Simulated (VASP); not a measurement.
Crystal: MgO.

```xyz
4
Lattice="3.3139 0.0000 0.0000 -1.6569 2.8699 0.0000 0.0000 0.0000 5.1242" Properties=species:S:1:pos:R:3 pbc="T T T"
Mg    0.0000    1.9133   -0.0427
Mg    1.6569    0.9566    2.5194
O     0.0000    1.9133    1.9642
O     1.6569    0.9566    4.5263
```

```yaml
Program: VASP 6.6.1
Task: relaxation of cell and atoms
Functional: PBEsol
Potentials_or_basis: VASP PAW PBE potentials, release 64 (Mg, O)
Cutoff: 600 eV
k_mesh: 12 × 12 × 4
Occupations: fermi-dirac, width 0.02 eV
Spin: no spin polarisation
```

At the start: pressure -3.3 GPa; volume 12.18 Å³/atom.

Question: How do energy, volume and symmetry change on relaxing?

Answer: Over 10 steps the energy falls by 3.9 meV/atom and the volume is 11.81 Å³/atom (-3.0 %); space group P6_3mc (No. 186, to 0.1 Å) before and after.

Step by step:
| step | energy change (eV) | largest force (eV/Å) | pressure (GPa) | volume (Å³) |
| --- | --- | --- | --- | --- |
| 1 | 0.0000 | 0.0000 | -3.32 | 48.73 |
| 2 | -0.0129 | 0.0285 | 1.07 | 46.97 |
| 3 | -0.0142 | 0.0213 | -0.01 | 47.38 |
| 4 | -0.0142 | 0.0217 | 0.07 | 47.35 |
| 5 | -0.0144 | 0.0238 | 0.05 | 47.34 |
| 6 | -0.0149 | 0.0309 | 0.06 | 47.32 |
| 7 | -0.0152 | 0.0483 | 0.05 | 47.26 |
| 8 | -0.0153 | 0.0357 | 0.02 | 47.26 |
| 9 | -0.0155 | 0.0076 | -0.03 | 47.26 |
| 10 | -0.0155 | 0.0007 | -0.04 | 47.25 |

Final structure:
```yaml
crystal:
  lattice:
    - [3.30106, 0.00000, 0.00000]
    - [-1.65053, 2.85881, 0.00000]
    - [0.00000, 0.00000, 5.00735]
  atoms:
    - { symbol: Mg, position: [0.33333, 0.66667, 0.98863] }
    - { symbol: Mg, position: [0.66667, 0.33333, 0.48863] }
    - { symbol: O, position: [0.33333, 0.66667, 0.38637] }
    - { symbol: O, position: [0.66667, 0.33333, 0.88637] }
```

Caveat: the structure was generated, so it needn't be the stable form of MgO; the PAW data sets were made with another functional, which shifts forces and pressure a little.

Cost: the PBEsol cell relaxation behind this (4 atoms in its input) took 2.4 min on one MPI rank of Intel Xeon Platinum 8375C (Ice Lake). Command: `mpirun -np 1 vasp_std > vasp.out`. The host was shared, so the time is rough.
